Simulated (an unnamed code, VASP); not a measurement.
# One calculation of HgTe, two programs

```
Hg Te
1.0
     4.90186    0.00000    0.00000
    -2.45093    4.24514    0.00000
     0.00000    0.00000   10.22935
Hg Te
3 3
Direct
  0.28846 0.28846 0.00000
  0.00000 0.71154 0.66667
  0.71154 0.00000 0.33333
  0.50378 0.50378 0.50000
  0.00000 0.49622 0.16667
  0.49622 0.00000 0.83333
```

Alike in both runs: functional PBE; k mesh 3 × 3 × 2; occupations gaussian, width 0.02 eV; no spin polarisation.

The unnamed code relaxed the structure, and its values are those at the end. VASP's run is a single point on that final structure, the one shown.

```csv
,VASP,unnamed code
version,VASP 6.6.1,unnamed code
potentials or method,"VASP PAW PBE potentials, release 64 (Hg, Te), cutoff 520 eV","scalar-relativistic, plane waves, PAW"
valence electrons in the cell,54,108
```

|  | VASP | unnamed code | unnamed code less VASP |
| --- | --- | --- | --- |
| gap on the k mesh at the Fermi level (eV) | 0.91 | 0.92 | +0.013 |
| least direct gap on the mesh (eV) | 0.92 | 0.94 | +0.017 |
| pressure (GPa) | 0.1 | 0.0 | -0.09 |
| rms of the force components (eV/Å) | 0.015 | 0.001 | -0.0139 |

VASP's potentials hold 54 valence electrons a cell and the unnamed code's 108, so a difference there can come from the potentials and not from the codes.

The k mesh is coarse, so the values compare programs but aren't converged. Spin-orbit coupling is off throughout.

How long it took:

- unnamed code: 42 s of wall time on 1 thread of an AMD EPYC 7R43 (Zen 3), started by `dft run input.yaml --threads 1 --pin off --max-ram 2560MiB --backend cpu --events-out ev --progress --plain --runs-dir out`.

Each time is that of a single run on a shared host, so it is rough. The unnamed code's time covers its whole relaxation, of 7 steps. The unnamed code was a development build.
